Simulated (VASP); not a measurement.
A run of VASP 6.6.1:

File INCAR:

```
PREC = Accurate ; ENCUT = 500
EDIFF = 1E-7 ; ISMEAR = -1
SIGMA = 0.02 ; LREAL = F
LASPH = T ; NELM = 120
ALGO = Normal ; ISIF = 3
LWAVE = F ; LCHARG = F
LDIPOL = T ; IDIPOL = 3
DIPOL = 0.5 0.5 0.500 ; GGA = PE
IBRION = 2 ; NSW = 80
EDIFFG = -0.005 ; GGA_COMPAT = F
NELMIN = 4 ; NELMDL = -8
LATTICE_CONSTRAINTS = .TRUE. .TRUE. .FALSE.
```

Contents of KPOINTS:

```
regular mesh
0
Gamma
  12 12 1
```

The input POSCAR:

```
SiTeS
1.0
    3.1056300600      0.0000000000      0.0000000000
   -1.5528150300      2.6895545267      0.0000000000
    0.0000000000      0.0000000000     18.0000000000
Si S Te
1 1 1
Direct
    0.3333333333      0.6666666667      0.5000000000
    0.6666666667      0.3333333333      0.5842296867
    0.6666666667      0.3333333333      0.4157703133
```

Potentials or basis: VASP PAW PBE potentials, release 64 (Si, S, Te).

The run is started by

```bash
$ cat potpaw_PBE.64/Si/POTCAR potpaw_PBE.64/S/POTCAR potpaw_PBE.64/Te/POTCAR > POTCAR
$ mpirun -np 1 vasp_std > vasp.out
```

Hardware: 1 thread of Intel(R) Xeon(R) 6975P-C (Granite Rapids), with other jobs on the host.

Question: Estimate the wall time of this run.

Answer: It took 5.1 min on 1 thread of Intel(R) Xeon(R) 6975P-C (Granite Rapids), with other jobs on the host, peak memory 0.3 GiB. Counts: scf iterations 263, k points 19, ion steps 19.
